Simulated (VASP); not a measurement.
# HfH3 (Pm-3m) in VASP: notebook

The runs below take HfH3 through single point, relaxation of cell and atoms, with PBEsol+D3(BJ), LDA.

Everything below comes from runs of VASP 6.6.1. Logs are shortened: lines on timing, memory, paths and dates and some standing lists are left out, and cuts for length are marked.

### Step 1. The cell of the first run

The structure is cubic, space group Pm-3m (No. 221). Conventional cell: a = 3.028 Å, b = 3.028 Å, c = 3.028 Å, α = 90.00°, β = 90.00°, γ = 90.00°. Hf (site symmetry m-3m) has 12 H at 2.14 Å within 2.8 Å. H (site symmetry 4/mmm) has 4 Hf at 2.14 Å and 8 H at 2.14 Å within 2.8 Å.

### Step 2. Single point, PBEsol+D3(BJ)

INCAR

```
SYSTEM = HfH3
  PREC = Accurate
  ENCUT = 500
  EDIFF = 1E-6
  ISMEAR = -1
  SIGMA = 0.1
  LREAL = .FALSE.
  LASPH = .TRUE.
  NELM = 120
  ALGO = Normal
  ISIF = 2
  LWAVE = .FALSE.
  LCHARG = .FALSE.
  GGA = PS
  IVDW = 12
  NBANDS = 14
  GGA_COMPAT = .FALSE.
```

KPOINTS

```
Automatic mesh
0
G
  7 7 7
  0 0 0
```

POSCAR

```
HfH3
1.0
    3.0279344289      0.0000000000      0.0000000000
    0.0000000000      3.0279344289      0.0000000000
    0.0000000000      0.0000000000      3.0279344289
Hf H
1 3
Direct
    0.0000000000      0.0000000000      0.0000000000
    0.0000000000      0.5000000000      0.5000000000
    0.5000000000      0.0000000000      0.5000000000
    0.5000000000      0.5000000000      0.0000000000
```

Potentials or basis: VASP PAW PBE potentials, release 64 (Hf_pv, H).

On the command line:

```
$ cat potpaw_PBE.64/Hf_pv/POTCAR potpaw_PBE.64/H/POTCAR > POTCAR
$ mpirun -np 1 vasp_std > vasp.out
```

OUTCAR:

```text
SYSTEM = HfH3
   PREC = Accurate
   ENCUT = 500
   EDIFF = 1E-6
   ISMEAR = -1
   LREAL = .FALSE.
   LASPH = .TRUE.
   NELM = 120
   ISIF = 2
   GGA = PS
   IVDW = 12
 IVDW          = 12

 ion  position               nearest neighbor table
   1  0.000  0.000  0.000-   2 2.14   3 2.14   4 2.14   2 2.14   3 2.14   2 2.14   4 2.14   2 2.14
                             3 2.14   4 2.14   3 2.14   4 2.14
   2  0.000  0.500  0.500-   1 2.14   1 2.14   1 2.14   1 2.14
   3  0.500  0.000  0.500-   1 2.14   1 2.14   1 2.14   1 2.14
   4  0.500  0.500  0.000-   1 2.14   1 2.14   1 2.14   1 2.14

  LATTYP: Found a simple cubic cell.
 ALAT       =     3.0279344289

  Lattice vectors:

 A1 = (   3.0279344289,   0.0000000000,   0.0000000000)
 A2 = (   0.0000000000,   3.0279344289,   0.0000000000)
 A3 = (   0.0000000000,   0.0000000000,   3.0279344289)

Analysis of symmetry for initial positions (statically):
=====================================================================
 Subroutine PRICEL returns:
 Original cell was already a primitive cell.

 Routine SETGRP: Setting up the symmetry group for a
 simple cubic supercell.

 Subroutine GETGRP returns: Found 48 space group operations
 (whereof 48 operations were pure point group operations)
 out of a pool of 48 trial point group operations.

The static configuration has the point symmetry O_h .

Analysis of symmetry for dynamics (positions and initial velocities):
=====================================================================
 Subroutine PRICEL returns:
 Original cell was already a primitive cell.

 Routine SETGRP: Setting up the symmetry group for a
 simple cubic supercell.

 Subroutine GETGRP returns: Found 48 space group operations
 (whereof 48 operations were pure point group operations)
 out of a pool of 48 trial point group operations.

The dynamic configuration has the point symmetry O_h .

 Subroutine INISYM returns: Found 48 space group operations
 (whereof 48 operations are pure point group operations),
 and found     1 'primitive' translations

----------------------------------------------------------------------------------------

                                     Primitive cell

  volume of cell :      27.7613

  direct lattice vectors                    reciprocal lattice vectors
     3.027934429  0.000000000  0.000000000     0.330258142  0.000000000  0.000000000
     0.000000000  3.027934429  0.000000000     0.000000000  0.330258142  0.000000000
     0.000000000  0.000000000  3.027934429     0.000000000  0.000000000  0.330258142
[... 96 lines left out ...]
   EMIN   =  10.00;   EMAX   =-10.00  energy-range for DOS
   EFERMI =   0.00;   METHOD = LEGACY
   ISMEAR =    -1;   SIGMA  =   0.10  broadening in eV -4-tet -1-fermi 0-gaus
   EFERMI_NEDOS =   21; number of points for ismear=-14 and -15
   IALGO  =     38    algorithm
   IMIX   =      4    mixing-type and parameters
     AMIX     =   0.40;   BMIX     =  1.00
     AMIX_MAG =   1.60;   BMIX_MAG =  1.00
  volume/ion in A,a.u.               =       6.94        46.84
  Fermi-wavevector in a.u.,A,eV,Ry     =   1.271285  2.402380 21.989256  1.616165
  Thomas-Fermi vector in A             =   2.404226
   LORBIT       =      0    0 simple, 1 ext, 2 COOP (PROOUT), +10 PAW based schemes
   GGA     = PS    functional components
   LHFCALC =     F    Hartree Fock is set to
   AEXX    =    0.0000 exact exchange contribution
   IVDW    =    12    specifies the selected vdW correction
   LEPSILON=     F    determine dielectric tensor
   LRPA    =     F    only Hartree local field effects (RPA)
 non-spin polarized calculation
  energy-cutoff  :      500.00
  volume of cell :       27.76
 maximum number of plane-waves:       739
 NGX is ok and might be reduce to    24

 number of electron      13.0000003 magnetization

 Free energy of the ion-electron system (eV)
  ---------------------------------------------------
  ext. energy  EPLUGINS =         0.00000000
  ---------------------------------------------------
  free energy    TOTEN  =       -21.65615916 eV

  energy without entropy =      -21.64140865  energy(sigma->0) =      -21.64878390

 E-fermi :   5.3416     XC(G=0): -11.7237

 val. band max:        5.2002698243   @ k =   0.2857   0.2857   0.0000
 cond. band min:       5.4585244856   @ k =   0.2857   0.2857   0.1429
 fundamental gap:      0.2582546613
 Fermi energy:         5.3415904504

 k-point     1 :       0.0000    0.0000    0.0000
  band No.  band energies     occupation
      1     -25.4334      2.00000
      2     -25.4334      2.00000
      3     -25.4334      2.00000
      4      -6.6642      2.00000
      5       0.5937      2.00000
      6       0.5937      2.00000
      7      10.0279      0.00000
      8      10.0279      0.00000
      9      10.0279      0.00000
     10      11.9746      0.00000
     11      11.9746      0.00000
     12      13.5966      0.00000
     13      13.5966      0.00000
     14      13.5966      0.00000
[... 309 lines left out ...]
      1     -25.9420      2.00000
      2     -25.9335      2.00000
      3     -25.9335      2.00000
      4      -1.4480      2.00000
      5      -1.0678      2.00000
      6      -1.0678      2.00000
      7       9.0428      0.00000
      8       9.6458      0.00000
      9       9.6669      0.00000
     10       9.6669      0.00000
     11      13.7748      0.00000
     12      13.7748      0.00000
     13      15.7362      0.00000
     14      15.7362      0.00000

------------------------ aborting loop because EDIFF is reached ----------------------------------------

 Edisp (eV)   -0.74540

 E8    (eV) :    -0.4924

  FORCE on cell =-STRESS in cart. coord.  units (eV):
  Direction    XX          YY          ZZ          XY          YZ          ZX
  --------------------------------------------------------------------------------------
  -------------------------------------------------------------------------------------
  Total      -0.14422    -0.14422    -0.14422     0.00000     0.00000    -0.00000
  in kB      -8.32330    -8.32330    -8.32330     0.00000     0.00000    -0.00000
  external pressure =       -8.32 kB  Pullay stress =        0.00 kB

 VOLUME and BASIS-vectors are now :
 -----------------------------------------------------------------------------
  energy-cutoff  :      500.00
  volume of cell :       27.76
      direct lattice vectors                 reciprocal lattice vectors
     3.027934429  0.000000000  0.000000000     0.330258142  0.000000000  0.000000000
     0.000000000  3.027934429  0.000000000     0.000000000  0.330258142  0.000000000
     0.000000000  0.000000000  3.027934429     0.000000000  0.000000000  0.330258142

 POSITION                                       TOTAL-FORCE (eV/Angst)
 -----------------------------------------------------------------------------------
      0.00000      0.00000      0.00000         0.000000      0.000000      0.000000
      0.00000      1.51397      1.51397         0.000000      0.000000      0.000000
      1.51397      0.00000      1.51397         0.000000      0.000000      0.000000
      1.51397      1.51397      0.00000         0.000000      0.000000      0.000000
 -----------------------------------------------------------------------------------
    total drift:                                0.000000      0.000000     -0.000000

  FREE ENERGIE OF THE ION-ELECTRON SYSTEM (eV)
  ---------------------------------------------------
  free  energy   TOTEN  =       -22.4015591382 eV

  energy  without entropy=      -22.3868086325  energy(sigma->0) =      -22.39418389
```

OSZICAR:

```text
N       E                     dE             d eps       ncg     rms          rms(c)
DAV:   1     0.164501964808E+02    0.16450E+02   -0.66196E+03   568   0.818E+02
DAV:   2    -0.218126051672E+02   -0.38263E+02   -0.36527E+02   692   0.180E+02
DAV:   3    -0.227594514995E+02   -0.94685E+00   -0.94492E+00   698   0.201E+01
DAV:   4    -0.227632189384E+02   -0.37674E-02   -0.37671E-02   626   0.157E+00
DAV:   5    -0.227632433012E+02   -0.24363E-04   -0.24362E-04   720   0.106E-01    0.489E+01
DAV:   6    -0.218026147154E+02    0.96063E+00   -0.67766E-01   638   0.628E+00    0.327E+01
DAV:   7    -0.217252216983E+02    0.77393E-01   -0.78393E-01   632   0.655E+00    0.507E+00
DAV:   8    -0.216579689826E+02    0.67253E-01   -0.20647E-01   608   0.344E+00    0.856E-01
DAV:   9    -0.216560931666E+02    0.18758E-02   -0.12545E-02   650   0.896E-01    0.329E-01
DAV:  10    -0.216561496388E+02   -0.56472E-04   -0.70661E-04   710   0.165E-01    0.155E-01
DAV:  11    -0.216561591148E+02   -0.94760E-05   -0.99197E-06   632   0.265E-02    0.148E-02
DAV:  12    -0.216561591551E+02   -0.40344E-07   -0.70823E-07   454   0.631E-03
   1 F= -.22401559E+02 E0= -.22394184E+02  d E =-.147505E-01
```

stdout:

```text
POSCAR found type information on POSCAR HfH
 POSCAR found :  2 types and       4 ions
 scaLAPACK will be used
 -----------------------------------------------------------------------------
|                                                                             |
|                                                                             |
|     You enforced a specific xc type in the INCAR file but a different       |
|     I HOPE YOU KNOW WHAT YOU ARE DOING!                                     |
|                                                                             |
 -----------------------------------------------------------------------------

 LDA part: xc-table for (Slater+PW92), standard interpolation
 POSCAR, INCAR and KPOINTS ok, starting setup
 FFT: planning ... GRIDC
 FFT: planning ... GRID_SOFT
 FFT: planning ... GRID
 WAVECAR not read
 entering main loop
```

Wall time 10 s (1 thread of Intel Xeon 8481C, shared host); peak memory 0.15 GiB.

What came out:

* Free energy: -22.4016 eV
* Pressure: -0.8 GPa
* Band gap on the k mesh: zero (an odd number of electrons rules out a gap without spin polarisation)
* Dispersion energy per atom: -0.186 eV

Caveat: the PAW data sets were made with another functional, which shifts forces and pressure a little; spin-orbit coupling is left out, which moves the levels of the heavy elements; an odd number of electrons without spin polarisation forces a metal; a magnetic or distorted state may lie lower.

### Step 3. Relaxation of cell and atoms, LDA

This run uses another cell than the first one, of 7.34 Å³/atom.

INCAR

```
SYSTEM = HfH3
PREC = Accurate ; ENCUT = 500
EDIFF = 1E-7 ; ISMEAR = -1
SIGMA = 0.1 ; LREAL = .FALSE.
LASPH = .TRUE. ; NELM = 120
ALGO = Normal ; ISIF = 3
LWAVE = .FALSE. ; LCHARG = .FALSE.
GGA = CA ; IBRION = 2
NSW = 80 ; EDIFFG = -0.03
GGA_COMPAT = .FALSE. ; NELMIN = 4
```

KPOINTS is that of step 2.

POSCAR

```
HfH3
1.0
    3.0845540000      0.0000000000      0.0000000000
    0.0000000000      3.0845540000      0.0000000000
    0.0000000000      0.0000000000      3.0845540000
Hf H
1 3
Direct
    0.0000000000      0.0000000000      0.0000000000
    0.0000000000      0.5000000000      0.5000000000
    0.5000000000      0.0000000000      0.5000000000
    0.5000000000      0.5000000000      0.0000000000
```

Potentials or basis: VASP PAW LDA potentials, release 64 (Hf_pv, H).

On the command line:

```
$ cat potpaw_LDA.64/Hf_pv/POTCAR potpaw_LDA.64/H/POTCAR > POTCAR
$ mpirun -np 1 vasp_std > vasp.out
```

Wall time 7.4 s (1 thread of Intel Xeon 8481C, shared host); peak memory 0.13 GiB.

Results (log left out):

* Free energy: -22.6079 eV
* Relaxed volume: 6.98 Å³/atom
* Relaxed cell: a = 3.033 Å, b = 3.033 Å, c = 3.033 Å, α = 90.00°, β = 90.00°, γ = 90.00°
* Space group after relaxing (to 0.1 Å): Pm-3m (No. 221)
* Energy gained by relaxing: 9.1 meV/atom
* Ionic steps: 2
* Pressure after relaxing: -0.3 GPa
* Band gap on the k mesh: zero (an odd number of electrons rules out a gap without spin polarisation)

The path:
```tsv
step	energy change (eV)	largest force (eV/Å)	pressure (GPa)	volume (Å³)
1	0.0000	0.0000	-7.53	29.35
2	-0.0366	0.0000	-0.32	27.91
```

Final structure:
```yaml
crystal:
  lattice:
    - [3.03324, 0.00000, 0.00000]
    - [0.00000, 3.03324, 0.00000]
    - [0.00000, 0.00000, 3.03324]
  atoms:
    - { symbol: Hf, position: [0.00000, 0.00000, 0.00000] }
    - { symbol: H, position: [0.00000, 0.50000, 0.50000] }
    - { symbol: H, position: [0.50000, 0.00000, 0.50000] }
    - { symbol: H, position: [0.50000, 0.50000, 0.00000] }
```

Levels at points of the mesh, in eV from the Fermi level:
```csv
k point,band 4,band 5,band 6,band 7,band 8,band 9
"(0.00, 0.00, 0.00)",-11.88,-4.68,-4.68,4.59,4.59,4.59
```

Caveat: spin-orbit coupling is left out, which moves the levels of the heavy elements; an odd number of electrons without spin polarisation forces a metal; a magnetic or distorted state may lie lower.

The gap in the log of VASP goes by the Fermi energy; the results here count the filled bands.